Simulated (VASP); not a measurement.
Write the native input for VASP 6.6.1 that does the following.

```
Task                   : single point
Functional             : PBE
Potentials or basis    : VASP PAW PBE potentials, release 64 (Co, Fe, Zr_sv)
Cutoff                 : 400 eV
k mesh                 : 1 × 1 × 1, shifted
Occupations            : fermi-dirac, width 0.162 eV
Spin                   : no spin polarisation
Dipole correction      : no
Mended                 : yes
Further INCAR settings : LREAL = Auto; ALGO = Normal; EDIFF = 1e-06; NBANDS = 105; ISYM = -1
```

The structure of ZrFe5Co14 lies in POSCAR:

```
ZrFe5Co14
1.0
    6.0449880000     -0.0587590000     -0.2216450000
   -0.0587590000      6.4854100000     -0.0245630000
   -0.2216450000     -0.0245630000      6.0708720000
Co Fe Zr
14 5 1
Direct
    0.7219498113      0.0880037442      0.1662791114
    0.8965609438      0.5441980187      0.7428753870
    0.8630129993      0.8537097504      0.4435114410
    0.3763705209      0.2750588169      0.2312847172
    0.7131302373      0.4232635554      0.3655854339
    0.5443321558      0.4561566702      0.9523925191
    0.1883704031      0.7838555091      0.5971542805
    0.5079056579      0.7409540039      0.2951381289
    0.5734990750      0.7703190020      0.6832360406
    0.8462598418      0.7051934839      0.0860029548
    0.6920094267      0.1445242648      0.7761401293
    0.9424436078     -0.0894944721      0.8778492877
    0.5359564098      0.0530281441      0.4658223051
    0.4001974540      0.3951563315      0.6387909331
    0.2035036590      0.9309912122      0.2571773059
    0.3545624265      0.0701273249      0.9022806817
    0.2634457419      0.6458106863      0.9665869218
    0.9768943512      0.3061170115      0.0563446076
    0.1673859385      0.5233510906      0.3074529210
    0.1056733191      0.1890520395      0.5638044498
```

These files were run (other wordings do the same):

INCAR

```
ALGO = Normal ; EDIFF = 1E-6
ENCUT = 400 ; GGA = PE
GGA_COMPAT = F ; ISIF = 2
ISMEAR = -1 ; ISYM = -1
LASPH = T ; LCHARG = F
LREAL = Auto ; LWAVE = F
NBANDS = 105 ; NELM = 120
PREC = Accurate ; SIGMA = 0.162
```

KPOINTS

```
explicit points
1
Reciprocal
  0.25000000   0.25000000   0.25000000 1
```

Potentials or basis: VASP PAW PBE potentials, release 64 (Co, Fe, Zr_sv).

The run is started by

```console
$ cat potpaw_PBE.64/Co/POTCAR potpaw_PBE.64/Fe/POTCAR potpaw_PBE.64/Zr_sv/POTCAR > POTCAR
$ mpirun -np 1 vasp_std > vasp.out
```

Results of the run:

| Quantity | Value |
| --- | --- |
| Pressure | -3.2 GPa |
| Largest force | 4.280 eV/Å |

Caveat: the atoms stand as in a frame of molecular dynamics; the run has no spin polarisation.

It took 100 s on 1 thread of Intel(R) Xeon(R) 6975P-C (Granite Rapids), with other jobs on the host, peak memory 0.25 GiB.
